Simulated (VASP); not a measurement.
# Tc in VASP: notebook

Tc is run at these levels: PBE+D3(BJ); tasks: single point.

All numbers are computed with VASP 6.6.1; they aren't measurements. Logs are shortened: lines on timing, memory, paths and dates and some standing lists are left out, and cuts for length are marked.

## (1) The cell of the first run

The cell holds a slab with vacuum, 18 atoms: a = 5.480 Å, b = 8.220 Å, c = 15.395 Å, α = 90.00°, β = 90.00°, γ = 60.00°.

## (2) Single point, PBE+D3(BJ)

The input, INCAR:

```
SYSTEM = Tc
PREC = Accurate
ENCUT = 520
EDIFF = 1E-6
ISMEAR = -1
SIGMA = 0.1
LREAL = Auto
LASPH = .TRUE.
NELM = 80
ALGO = Normal
ISIF = 2
LWAVE = .FALSE.
LCHARG = .TRUE.
GGA = PE
IVDW = 12
LELF = .TRUE.
LVHAR = .TRUE.
NBANDS = 132
```

The input, KPOINTS:

```
regular mesh
0
G
  3 2 1
  0 0 0
```

The input, POSCAR:

```
Tc
1.0
    5.4800000000      0.0000000000      0.0000000000
    4.1100000000      7.1187290000      0.0000000000
    0.0000000000      0.0000000000     15.3949600000
Tc
18
Direct
    0.0000000000      0.0000000000      0.0649563234
    0.5000000000      0.0000000000      0.0649563234
    0.0000010184      0.3333319754      0.0649563234
    0.5000010184      0.3333319754      0.0649563234
    0.0000020369      0.6666639508      0.0649563234
    0.5000020369      0.6666639508      0.0649563234
   -0.1605341943      0.2151648138      0.1993379652
    0.3075194327      0.2394388099      0.1974737187
   -0.1915727861      0.5728269752      0.2023844167
    0.3400672406      0.5693993970      0.1972593628
   -0.1954953897      0.8750157507      0.1988118189
    0.3266629584      0.8848630142      0.2001759017
    0.0345312985      0.0161967115      0.3384874011
    0.4970509185      0.0478737145      0.3525374538
   -0.0438510547      0.3667649099      0.3506212423
    0.4789863883      0.4011811659      0.3381626195
   -0.1148404792      0.7180354808      0.3533818860
    0.4707020980      0.6749519472      0.3547654557
```

Potentials or basis: VASP PAW PBE potentials, release 64 (Tc_pv).

The run is started by

```console
> cat potpaw_PBE.64/Tc_pv/POTCAR > POTCAR
> mpirun -np 1 vasp_std > vasp.out
```

OUTCAR:

```text
SYSTEM = Tc
   PREC = Accurate
   ENCUT = 520
   EDIFF = 1E-6
   ISMEAR = -1
   LREAL = Auto
   LASPH = .TRUE.
   NELM = 80
   ISIF = 2
   GGA = PE
   IVDW = 12
 IVDW          = 12

 ion  position               nearest neighbor table
   1  0.000  0.000  0.065-   7 2.57  12 2.60   3 2.74   4 2.74   2 2.74   2 2.74   5 2.74   6 2.74
                            11 2.75
   2  0.500  0.000  0.065-  11 2.52  12 2.65   8 2.66   4 2.74   3 2.74   1 2.74   1 2.74   5 2.74
                             6 2.74
   3  0.000  0.333  0.065-   8 2.51   7 2.62   9 2.72   6 2.74   1 2.74   2 2.74   5 2.74   4 2.74
                             4 2.74
   4  0.500  0.333  0.065-   8 2.59   7 2.62  10 2.64   5 2.74   2 2.74   6 2.74   1 2.74   3 2.74
                             3 2.74
   5  0.000  0.667  0.065-  11 2.55  10 2.60   9 2.64   4 2.74   3 2.74   6 2.74   6 2.74   2 2.74
                             1 2.74
   6  0.500  0.667  0.065-  10 2.50   9 2.57  12 2.60   3 2.74   4 2.74   5 2.74   5 2.74   1 2.74
                             2 2.74
   7  0.839  0.215  0.199-   1 2.57  13 2.58   3 2.62   4 2.62   8 2.67  12 2.69  16 2.79   8 2.82
                            10 2.83   9 2.86  15 2.86  11 2.90
   8  0.308  0.239  0.197-   3 2.51   4 2.59   2 2.66   7 2.67   9 2.74  14 2.76  10 2.81   7 2.82
                            12 2.86  11 2.87  15 2.89  16 2.93
   9  0.808  0.573  0.202-  11 2.47   6 2.57  10 2.58  12 2.60   5 2.64  15 2.71   3 2.72   8 2.74
[... 5 lines left out ...]
  12  0.327  0.885  0.200-  13 2.56  10 2.56  11 2.58   1 2.60   6 2.60   9 2.60   2 2.65   7 2.69
                            18 2.81   8 2.86  11 2.90  14 3.07
  13  0.035  0.016  0.338-  12 2.56   7 2.58  18 2.63  14 2.68  15 2.70  14 2.83  17 2.96  11 3.00
                            16 3.11
  14  0.497  0.048  0.353-  17 2.47  13 2.68   8 2.76  15 2.81  13 2.83  11 2.84  16 2.86  12 3.07
                            18 3.14
  15  0.956  0.367  0.351-  16 2.49  18 2.60  13 2.70   9 2.71  17 2.71  14 2.81   7 2.86   8 2.89
                            16 3.02
  16  0.479  0.401  0.338-  18 2.24  10 2.48  15 2.49   7 2.79  14 2.86   8 2.93  17 2.99  15 3.02
                            13 3.11
  17  0.885  0.718  0.353-  18 2.47  14 2.47  11 2.64  15 2.71   9 2.74  13 2.96  16 2.99  18 3.05
                            10 3.23
  18  0.471  0.675  0.355-  16 2.24  17 2.47  15 2.60  13 2.63  10 2.79  12 2.81   9 2.84  17 3.05
                            14 3.14

  LATTYP: Found a simple monoclinic cell.
 ALAT       =     5.4800000000
 B/A-ratio  =     2.8092992701
 C/A-ratio  =     1.3228756879
 COS(beta)  =    -0.1889822319

  Lattice vectors:

 A1 = (   5.4800000000,   0.0000000000,   0.0000000000)
 A2 = (   0.0000000000,   0.0000000000, -15.3949600000)
 A3 = (  -1.3700000000,   7.1187290000,   0.0000000000)

Analysis of symmetry for initial positions (statically):
=====================================================================
 Subroutine PRICEL returns:
 Original cell was already a primitive cell.

 Routine SETGRP: Setting up the symmetry group for a
 simple monoclinic supercell.

 Subroutine GETGRP returns: Found  1 space group operations
 (whereof  1 operations were pure point group operations)
 out of a pool of  4 trial point group operations.

The static configuration has the point symmetry C_1 .

Analysis of symmetry for dynamics (positions and initial velocities):
=====================================================================
 Subroutine PRICEL returns:
 Original cell was already a primitive cell.

 Routine SETGRP: Setting up the symmetry group for a
 simple monoclinic supercell.

 Subroutine GETGRP returns: Found  1 space group operations
 (whereof  1 operations were pure point group operations)
 out of a pool of  4 trial point group operations.

The dynamic configuration has the point symmetry C_1 .

 Subroutine INISYM returns: Found  1 space group operations
 (whereof  1 operations are pure point group operations),
 and found     1 'primitive' translations

----------------------------------------------------------------------------------------

                                     Primitive cell

  volume of cell :     600.5672

  direct lattice vectors                    reciprocal lattice vectors
     5.480000000  0.000000000  0.000000000     0.182481752 -0.105355886  0.000000000
     4.110000000  7.118729000  0.000000000     0.000000000  0.140474514  0.000000000
     0.000000000  0.000000000 15.394960000     0.000000000  0.000000000  0.064956323

  length of vectors
     5.480000000  8.220000157 15.394960000     0.210711776  0.140474514  0.064956323

  position of ions in fractional coordinates (direct lattice)
     0.000000000  0.000000000  0.064956323
     0.500000000  0.000000000  0.064956323
     0.000001018  0.333331975  0.064956323
     0.500001018  0.333331975  0.064956323
     0.000002037  0.666663951  0.064956323
     0.500002037  0.666663951  0.064956323
[... 74 lines left out ...]
   NGXF,Y,Z  is equivalent  to a cutoff of  25.48, 25.89, 25.92 a.u.
 SYSTEM =  Tc
   PREC   = accura    normal or accurate (medium, high low for compatibility)
   ISTART =      0    job   : 0-new  1-cont  2-samecut
   ICHARG =      2    charge: 1-file 2-atom 10-const
   ISPIN  =      1    spin polarized calculation?
   LNONCOLLINEAR =      F non collinear calculations
   LSORBIT =      F    spin-orbit coupling
   LASPH  =      T    aspherical Exc in radial PAW
   ENCUT  =  520.0 eV  38.22 Ry    6.18 a.u.  10.19 15.28 28.62*2*pi/ulx,y,z
   NELM   =     80;   NELMIN=  2; NELMDL= -5     # of ELM steps
   EDIFF  = 0.1E-05   stopping-criterion for ELM
   LREAL  =      T    real-space projection
   EDIFFG = 0.1E-04   stopping-criterion for IOM
   NSW    =      0    number of steps for IOM
   IBRION =     -1    ionic relax: 0-MD 1-quasi-New 2-CG
   NFREE  =      0    steps in history (QN), initial steepest desc. (CG)
   ISIF   =      2    stress and relaxation
   ISYM   =      2    0-nonsym 1-usesym 2-fastsym
   POTIM  = 0.5000    time-step for ionic-motion
   TEBEG  =    0.0;   TEEND  =   0.0 temperature during run
   PSTRESS=    0.0 pullay stress
   NELECT =     234.0000    total number of electrons
   NUPDOWN=      -1.0000    fix difference up-down
   EMIN   =  10.00;   EMAX   =-10.00  energy-range for DOS
   EFERMI =   0.00;   METHOD = LEGACY
   ISMEAR =    -1;   SIGMA  =   0.10  broadening in eV -4-tet -1-fermi 0-gaus
   EFERMI_NEDOS =   21; number of points for ismear=-14 and -15
   IALGO  =     38    algorithm
   IMIX   =      4    mixing-type and parameters
     AMIX     =   0.40;   BMIX     =  1.00
     AMIX_MAG =   1.60;   BMIX_MAG =  1.00
  volume/ion in A,a.u.               =      33.36       225.16
  Fermi-wavevector in a.u.,A,eV,Ry     =   1.195711  2.259566 19.452590  1.429725
  Thomas-Fermi vector in A             =   2.331670
   LORBIT       =      0    0 simple, 1 ext, 2 COOP (PROOUT), +10 PAW based schemes
   GGA     = PE    functional components
   LHFCALC =     F    Hartree Fock is set to
   AEXX    =    0.0000 exact exchange contribution
   IVDW    =    12    specifies the selected vdW correction
   LEPSILON=     F    determine dielectric tensor
   LRPA    =     F    only Hartree local field effects (RPA)
 non-spin polarized calculation
  energy-cutoff  :      520.00
  volume of cell :      600.57
 maximum number of plane-waves:     16197
 NGX is ok and might be reduce to    42

 number of electron     234.0000006 magnetization

 Free energy of the ion-electron system (eV)
  ---------------------------------------------------
  ext. energy  EPLUGINS =         0.00000000
  ---------------------------------------------------
  free energy    TOTEN  =      -172.10394714 eV

  energy without entropy =     -171.39077366  energy(sigma->0) =     -171.74736040

 E-fermi :   2.7946     XC(G=0):  -7.2115

 val. band max:        2.7427435656   @ k =   0.0000   0.5000   0.0000
 cond. band min:       2.8221045671   @ k =   0.3333   0.0000   0.0000
 fundamental gap:      0.0793610015
 Fermi energy:         2.7946140202

 k-point     1 :       0.0000    0.0000    0.0000
  band No.  band energies     occupation
      1     -37.2562      2.00000
      2     -36.8952      2.00000
      3     -36.8460      2.00000
      4     -36.8209      2.00000
      5     -36.7508      2.00000
      6     -36.7080      2.00000
[... 517 lines left out ...]
    128       3.7812      0.00010
    129       3.8624      0.00005
 [bands above 129 left out]

------------------------ aborting loop because EDIFF is reached ----------------------------------------

 Edisp (eV)   -7.53215

 E8    (eV) :    -3.6474

  FORCE on cell =-STRESS in cart. coord.  units (eV):
  Direction    XX          YY          ZZ          XY          YZ          ZX
  --------------------------------------------------------------------------------------
  -------------------------------------------------------------------------------------
  Total     -18.23296   -13.73571    -4.00743     2.96067    -4.58990     1.50642
  in kB     -48.64141   -36.64376   -10.69092     7.89840   -12.24481     4.01877
  external pressure =      -31.99 kB  Pullay stress =        0.00 kB

 VOLUME and BASIS-vectors are now :
 -----------------------------------------------------------------------------
  energy-cutoff  :      520.00
  volume of cell :      600.57
      direct lattice vectors                 reciprocal lattice vectors
     5.480000000  0.000000000  0.000000000     0.182481752 -0.105355886  0.000000000
     4.110000000  7.118729000  0.000000000     0.000000000  0.140474514  0.000000000
     0.000000000  0.000000000 15.394960000     0.000000000  0.000000000  0.064956323

 POSITION                                       TOTAL-FORCE (eV/Angst)
 -----------------------------------------------------------------------------------
      0.00000      0.00000      1.00000        -0.207620     -0.152345      0.288005
      2.74000      0.00000      1.00000        -0.262522      0.450884      0.101380
      1.37000      2.37290      1.00000        -0.225539      0.259484      0.353435
      4.11000      2.37290      1.00000        -0.038880      0.048784      0.167399
      2.74000      4.74580      1.00000        -0.252707      0.173826      0.010772
      5.48000      4.74580      1.00000         0.147399      0.271562     -0.418264
[... 10 lines left out ...]
      7.80180      5.11150      5.44030         0.871147      0.405495     -0.290164
      5.35350      4.80480      5.46160         0.384779      2.593892      0.154223
 -----------------------------------------------------------------------------------
    total drift:                                0.003383     -0.000214      0.008076

  FREE ENERGIE OF THE ION-ELECTRON SYSTEM (eV)
  ---------------------------------------------------
  free  energy   TOTEN  =      -179.6360986784 eV

  energy  without entropy=     -178.9229251999  energy(sigma->0) =     -179.27951194
```

It took 19 min on 1 thread of Intel Xeon Platinum 8488C (Sapphire Rapids), shared host; peak memory 0.73 GiB.

Results:

```yaml
Free_energy: -179.6361 eV
Largest_force: 3.346 eV/Å
Band_gap_on_the_k_mesh: zero (bands 117 and 118 overlap by 0.37 eV)
Dispersion_energy_per_atom: -0.418 eV
```

Forces on the atoms (eV/Å):
```
Tc  -0.208 -0.152  0.288
Tc  -0.263  0.451  0.101
Tc  -0.226  0.259  0.353
Tc  -0.039  0.049  0.167
Tc  -0.253  0.174  0.011
Tc   0.147  0.272 -0.418
Tc  -0.477  0.606  0.024
Tc   0.644 -0.795  0.430
Tc   0.561 -2.127  0.041
Tc  -1.998 -1.014 -0.238
Tc   2.381  1.998  0.400
Tc   0.054  1.614 -0.196
Tc  -0.328 -0.094  0.187
Tc  -0.245  0.047 -0.848
Tc   0.875 -1.552 -0.586
Tc  -1.882 -2.735  0.418
Tc   0.871  0.405 -0.290
Tc   0.385  2.594  0.154
```

Caveat: the k points lie up to 0.44 Å⁻¹ apart; the atoms stand as in a frame of molecular dynamics; there is no dipole correction, which matters where the two faces differ.

## (3) Single point, PBE+D3(BJ)

The input, INCAR:

```
PREC = Accurate
ENCUT = 520
EDIFF = 1E-7
ISMEAR = -1
SIGMA = 0.1
LREAL = Auto
LASPH = True
NELM = 80
ALGO = Normal
ISIF = 2
LWAVE = False
LCHARG = False
GGA = PE
IVDW = 12
NBANDS = 132
```

The input, KPOINTS:

```
regular mesh
0
Gamma
  3 2 1
```

The input, POSCAR:

```
Tc
1.0
    5.4800000000      0.0000000000      0.0000000000
    4.1100000000      7.1187290000      0.0000000000
    0.0000000000      0.0000000000     15.3949600000
Tc
18
Direct
    0.0000000000      0.0000000000      0.0649563234
    0.5000000000      0.0000000000      0.0649563234
    0.0000010184      0.3333319754      0.0649563234
    0.5000010184      0.3333319754      0.0649563234
    0.0000020369      0.6666639508      0.0649563234
    0.5000020369      0.6666639508      0.0649563234
   -0.1471463710      0.2278496625      0.1967851816
    0.3387740652      0.2057951637      0.2038654209
   -0.1904714678      0.5814802052      0.1946546142
    0.3590975357      0.5626144779      0.2068599074
   -0.1102516380      0.8670508457      0.2063727350
    0.3551481427      0.8903134253      0.1993704433
    0.0701706720     -0.0482810906      0.3695625062
    0.5713420948     -0.0521300923      0.3426770839
    0.1441866654      0.2944907722      0.3423847805
    0.5586928970      0.2976795436      0.3484127273
    0.0652066938      0.6861477660      0.3579742981
    0.6443291124      0.5816487747      0.3416507740
```

Potentials or basis: VASP PAW PBE potentials, release 64 (Tc_pv).

The run is started by

```console
> cat potpaw_PBE.64/Tc_pv/POTCAR > POTCAR
> mpirun -np 1 vasp_std > vasp.out
```

Wall time 20 min (1 thread of Intel Xeon Platinum 8488C (Sapphire Rapids), shared host); peak memory 0.72 GiB.

Results (log left out):

* Free energy: -179.0482 eV
* Largest force: 3.125 eV/Å
* Band gap on the k mesh: zero (bands 117 and 118 overlap by 0.24 eV)
* Dispersion energy per atom: -0.417 eV

Forces in eV/Å, atoms in the order of the input:
```
Tc   0.220  0.143  0.658
Tc   0.371 -0.433  0.390
Tc   0.306 -0.115  0.335
Tc   0.378  0.158  1.197
Tc   0.869  0.150  0.058
Tc  -0.067  0.089 -0.366
Tc  -1.251 -0.389  0.206
Tc   2.041  0.880 -2.197
Tc   1.573 -2.596  0.021
Tc  -1.344 -1.614 -0.851
Tc  -0.586  2.122 -0.690
Tc  -0.950  0.332  0.588
Tc   1.258  1.671 -1.046
Tc  -1.155  0.025 -0.051
Tc  -1.855  0.854  1.231
Tc   1.265  0.088 -0.149
Tc  -0.465 -2.082 -0.367
Tc  -0.607  0.715  1.032
```

Levels at points of the mesh, in eV from the Fermi level:
```tsv
k point	band 113	band 114	band 115	band 116	band 117	band 118	band 119	band 120
(0.00, 0.00, 0.00)	-0.20	-0.07	-0.04	0.03	0.13	0.27	0.48	0.57
(0.00, 0.50, 0.00)	-0.37	-0.29	-0.25	-0.13	0.14	0.24	0.34	0.42
```

Caveat: the k points lie up to 0.44 Å⁻¹ apart; the atoms stand as in a frame of molecular dynamics; there is no dipole correction, which matters where the two faces differ.

## (4) Single point, PBE+D3(BJ)

The input, INCAR:

```
SYSTEM = Tc
PREC = Accurate
ENCUT = 520
EDIFF = 1E-6
ISMEAR = -1
SIGMA = 0.1
LREAL = Auto
LASPH = .TRUE.
NELM = 80
ALGO = Normal
ISIF = 2
LWAVE = .FALSE.
LCHARG = .TRUE.
GGA = PE
IVDW = 12
LELF = .TRUE.
LVHAR = .TRUE.
NBANDS = 132
```

The input, KPOINTS:

```
regular mesh
0
G
  3 2 1
  0 0 0
```

The input, POSCAR:

```
Tc
1.0
    5.4800000000      0.0000000000      0.0000000000
    4.1100000000      7.1187290000      0.0000000000
    0.0000000000      0.0000000000     15.3949600000
Tc
18
Direct
    0.0000000000      0.0000000000      0.0649563234
    0.5000000000      0.0000000000      0.0649563234
    0.0000010184      0.3333319754      0.0649563234
    0.5000010184      0.3333319754      0.0649563234
    0.0000020369      0.6666639508      0.0649563234
    0.5000020369      0.6666639508      0.0649563234
   -0.1954065946      0.2280603743      0.2150508998
    0.3078689203      0.2217952109      0.1893541783
   -0.1602078285      0.5465301460      0.1990456617
    0.3170131215      0.5763669329      0.1990391661
   -0.2083343850      0.9079008345      0.2076134007
    0.3442395738      0.8694810548      0.1920238831
   -0.0638556564     -0.0182897818      0.3491727163
    0.4511054913      0.0125162792      0.3403776301
    0.0295435582      0.3318008032      0.3390200429
    0.6236061224      0.3225154378      0.3755254967
    0.0149643425      0.6447920689      0.3475423125
    0.5469788333      0.6862180032      0.3324529586
```

The run is started by

```console
> cat potpaw_PBE.64/Tc_pv/POTCAR > POTCAR
> mpirun -np 1 vasp_std > vasp.out
```

It took 18 min on 1 thread of Intel Xeon Platinum 8488C (Sapphire Rapids), shared host; peak memory 0.73 GiB.

Results (log left out):

- Free energy: -179.6328 eV
- Largest force: 2.678 eV/Å
- Band gap on the k mesh: zero (bands 117 and 118 overlap by 0.32 eV)
- Dispersion energy per atom: -0.438 eV

Forces in eV/Å, atoms in the order of the input:
```
Tc  -0.676  0.336  0.898
Tc   0.154 -0.201 -0.704
Tc  -1.019  0.074 -0.388
Tc   0.226 -0.030  0.560
Tc   0.087  0.271  0.502
Tc  -0.071 -0.438 -1.008
Tc  -0.065 -0.081 -1.784
Tc   1.353  0.065  0.984
Tc   0.283  0.778 -1.017
Tc  -0.796 -2.502  0.523
Tc   1.026 -1.392 -1.793
Tc  -0.639  2.376  0.803
Tc   1.026  0.645  0.374
Tc   0.566  0.243  0.426
Tc   0.359 -0.231  1.044
Tc  -1.339  0.162 -0.881
Tc   1.052  0.019 -0.246
Tc  -1.527 -0.094  1.706
```

Levels at points of the mesh, in eV from the Fermi level:
```csv
k point,band 112,band 113,band 114,band 115,band 116,band 117,band 118,band 119,band 120,band 121
"(0.00, 0.00, 0.00)",-0.30,-0.26,0.01,0.08,0.15,0.20,0.28,0.34,0.41,0.54
"(0.00, 0.50, 0.00)",-0.41,-0.39,-0.25,-0.05,0.03,0.19,0.29,0.38,0.51,0.54
```

Caveat: the k points lie up to 0.44 Å⁻¹ apart; the atoms stand as in a frame of molecular dynamics; there is no dipole correction, which matters where the two faces differ.

## (5) Overview

| cell | gap on the mesh (eV) | largest force (eV/Å) |
| --- | --- | --- |
| as given, atomic positions A | none | 3.35 |
| as given, atomic positions B | none | 3.12 |
| as given, atomic positions C | none | 2.68 |

Alike in all rows: task single point; level PBE+D3(BJ); potentials or basis VASP PAW PBE potentials, release 64 (Tc_pv); no spin polarisation; k mesh 3 × 2 × 1; cutoff (eV) 520; smearing fermi-dirac 0.1 eV.

Caveats: all runs use coarse meshes; the atoms stand as in a frame of molecular dynamics; there is no dipole correction, which matters where the two faces differ.

Absolute energies hang on the potentials; compare differences alone.

The gap in the log of VASP goes by the Fermi energy; the results here count the filled bands.